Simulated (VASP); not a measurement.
Set up this calculation in VASP 6.6.1, as the native input.

- Task: single point
- Functional: PBE
- Potentials or basis: VASP PAW PBE potentials, release 64 (Nb_sv, H)
- Cutoff: 520 eV
- k mesh: 3 × 3 × 3
- Occupations: fermi-dirac, width 0.05 eV
- Spin: no spin polarisation
- Dipole correction: no
- Further INCAR settings: LREAL = Auto; ALGO = Normal; EDIFF = 1e-07; NBANDS = 118

The structure of Nb16H (a cell with a defect) lies in POSCAR:

```
Nb16H
1.0
    6.6000000000      0.0000000000      0.0000000000
    0.0000000000      6.6000000000      0.0000000000
    0.0000000000      0.0000000000      6.6000000000
Nb H
16 1
Direct
   -0.0079980303      0.0002045455     -0.0064060606
    0.4997693939      0.0002112121     -0.0015325758
   -0.0000865152      0.5002048485      0.0002168182
   -0.0008618182      0.0002001515      0.4998165152
    0.2512293939      0.2600783333      0.2566065152
    0.5003745455      0.5002116667      0.0017393939
    0.5012334848      0.0002084848      0.5010731818
    0.7503487879      0.2500157576      0.2480266667
    0.0013272727      0.5001995455      0.5015215152
    0.2512298485      0.7403342424      0.2566092424
    0.2496312121      0.2508324242      0.7505436364
    0.5026200000      0.5002071212      0.5029021212
    0.7503492424      0.7503956061      0.2480301515
    0.7490569697      0.2491683333      0.7476666667
    0.2496324242      0.7495809091      0.7505454545
    0.7490566667      0.7512424242      0.7476681818
    0.2329439394      0.0001959091      0.1483421212
```

These files were run (other wordings do the same):

INCAR

```
PREC = Accurate ; ENCUT = 520
EDIFF = 1E-7 ; ISMEAR = -1
SIGMA = 0.05 ; LREAL = Auto
LASPH = True ; NELM = 100
ALGO = Normal ; ISIF = 2
LWAVE = False ; LCHARG = False
GGA = PE ; NBANDS = 118
```

KPOINTS

```
Automatic mesh
0
Gamma
  3 3 3
```

Potentials or basis: VASP PAW PBE potentials, release 64 (Nb_sv, H).

Command:

```bash
$ cat potpaw_PBE.64/Nb_sv/POTCAR potpaw_PBE.64/H/POTCAR > POTCAR
$ mpirun -np 1 vasp_std > vasp.out
```

Results of the run:

```yaml
Pressure: 2.3 GPa
Largest_force: 0.436 eV/Å
Band_gap_on_the_k_mesh: zero (an odd number of electrons rules out a gap without spin polarisation)
```

Wall time 19 min on 1 thread of Intel(R) Xeon(R) 6975P-C (Granite Rapids), on a shared host, peak memory 0.51 GiB.
